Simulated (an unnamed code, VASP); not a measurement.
# TaNbN2: VASP beside the unnamed code

```
CELL_PARAMETERS angstrom
0.00000 3.28579 3.77095
2.23882 0.00000 3.77095
2.23882 3.28579 0.00000
ATOMIC_POSITIONS crystal
Ta 0.11423 0.11423 0.88577
Nb 0.83608 0.83608 0.16392
N 0.23617 0.65227 0.34773
N 0.65227 0.23617 0.76383
```

Alike in both runs: task single point; functional PBE; k mesh 6 × 6 × 6; occupations gaussian, width 0.1 eV; no spin polarisation.

|  | VASP | unnamed code |
| --- | --- | --- |
| version | VASP 6.6.1 | unnamed code |
| potentials or method | VASP PAW PBE potentials, release 64 (Ta_pv, Nb_sv, N), cutoff 520 eV | scalar-relativistic, plane waves, PAW |
| valence electrons in the cell | 34 | 36 |

|  | VASP | unnamed code | unnamed code less VASP |
| --- | --- | --- | --- |
| gap on the k mesh at the Fermi level (eV) | none | none | - |
| pressure (GPa) | 9.3 | 8.9 | -0.47 |
| traceless stress, the component that is largest in VASP (GPa) | 41.40 | 40.27 | -1.133 |
| rms of the force components (eV/Å) | 3.682 | 3.562 | -0.1199 |

Atom by atom the forces differ by 0.122 eV/Å (rms over components). A gap of «none» marks a metal or a gap that the smearing closes. VASP's potentials hold 34 valence electrons a cell and the unnamed code's 36, so a difference there can come from the potentials and not from the codes.

Neither program's run includes spin-orbit coupling.

Time and hardware:

- unnamed code: 11 s of wall time on 1 thread of an AMD EPYC (Zen 3), started by `dft run input.yaml --threads 1 --pin off --max-ram 2560MiB --backend cpu --events-out ev --progress --plain --runs-dir out`.

Each run was timed once on a shared host, so it is rough. A run may also have computed things that aren't shown. The unnamed code was a development build.
